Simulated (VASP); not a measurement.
Input of a VASP 6.6.1 run:

File INCAR:

```
SYSTEM = HC32F
  PREC = Accurate
  ENCUT = 520
  EDIFF = 1E-6
  ISMEAR = 0
  SIGMA = 0.05
  LREAL = Auto
  LASPH = .True.
  NELM = 100
  ALGO = Normal
  ISIF = 2
  LWAVE = .False.
  LCHARG = .True.
  GGA = PE
  IVDW = 12
  LELF = .True.
  LVHAR = .True.
  NBANDS = 91
```

Contents of KPOINTS:

```
Automatic mesh
0
Gamma
  2 2 1
  0 0 0
```

POSCAR

```
HC32F
1.0
    9.8640000000      0.0000000000      0.0000000000
   -4.9320000000      8.5424750000      0.0000000000
    0.0000000000      0.0000000000     12.0000000000
C F H
32 1 1
Direct
   -0.0029648238      0.0007422907      0.0804851667
    0.1636478278      0.0839684049      0.0805291667
   -0.0029791324      0.2507592940      0.0804524167
    0.1636393059      0.3341338429      0.0803691667
   -0.0028976400      0.5007815651      0.0805048333
    0.1637571873      0.5841295409      0.0804526667
   -0.0029035720      0.7507911934      0.0805094167
    0.1637651747      0.8341055724      0.0805487500
    0.2470839072      0.0007501339      0.0805804167
    0.4137748577      0.0840168686      0.0806540833
    0.2467480616      0.2506019625      0.0804732500
    0.4137591630      0.3341024703      0.0808500000
    0.2470827276      0.5008025192      0.0803301667
    0.4137355020      0.5842613528      0.0803166667
    0.2471024886      0.7507840526      0.0805062500
    0.4137673785      0.8341286337      0.0805008333
    0.4971249614      0.0007493145      0.0805957500
    0.6637764894      0.0841063041      0.0805781667
    0.4972635196      0.2506170636      0.0806949167
    0.6638676133      0.3341089087      0.0806141667
    0.4972805660      0.5011339220      0.0803928333
    0.6639489992      0.5842544462      0.0804451667
    0.4971186183      0.7508651767      0.0804167500
    0.6637733055      0.8341293361      0.0804624167
    0.7471018686      0.0007761217      0.0805174167
    0.9137558992      0.0841099330      0.0804875000
    0.7471356345      0.2507548456      0.0805858333
    0.9137593117      0.3341145277      0.0805039167
    0.7471445697      0.5008055628      0.0805215000
    0.9137920020      0.5841263802      0.0805301667
    0.7471516843      0.7508570994      0.0804446667
    0.9137763466      0.8341179810      0.0804739167
    0.4093121098      0.3646895074      0.3408268333
    0.4125042088      0.3579909804      0.2628434167
```

Potentials or basis: VASP PAW PBE potentials, release 64 (C, F, H).

Command:

```sh
$ cat potpaw_PBE.64/C/POTCAR potpaw_PBE.64/F/POTCAR potpaw_PBE.64/H/POTCAR > POTCAR
$ mpirun -np 1 vasp_std > vasp.out
```

Q: Estimate the band gap on the k mesh.

A: 1.93 eV.

Q: What does it give for the dispersion energy per atom?

A: -0.087 eV.

Forces on the atoms (eV/Å):
```
C   -0.004  0.004  0.000
C    0.002 -0.003  0.000
C   -0.006  0.007  0.000
C    0.009 -0.011 -0.002
C   -0.007  0.001  0.001
C    0.007 -0.005  0.000
C   -0.005  0.003  0.002
C    0.006 -0.007  0.001
C   -0.006  0.006 -0.001
C    0.004 -0.010 -0.001
C   -0.004  0.012  0.009
C    0.009 -0.011 -0.010
C   -0.012  0.012  0.000
C    0.009  0.000 -0.002
C   -0.004  0.006  0.001
C    0.005 -0.007  0.000
C   -0.008  0.005 -0.001
C    0.007 -0.006  0.001
C   -0.011  0.009  0.007
C    0.010 -0.002 -0.002
C   -0.010  0.000  0.005
C    0.006  0.001 -0.001
C   -0.006  0.004 -0.002
C    0.007 -0.005  0.000
C   -0.007  0.004  0.002
C    0.006 -0.005  0.001
C   -0.009  0.004 -0.001
C    0.008 -0.003  0.000
C   -0.009  0.002 -0.001
C    0.008 -0.004  0.001
C   -0.005  0.003 -0.002
C    0.004 -0.004  0.000
F   -0.018  0.018  0.291
H    0.023 -0.016 -0.297
```

Caveat: there is no dipole correction, which matters where the two faces differ.

Cost: the PBE+D3(BJ) single point behind this (34 atoms in its input) took 19 min of wall time on one MPI rank of Intel Xeon Platinum 8488C (Sapphire Rapids). The host was shared with other jobs, which can slow a run.
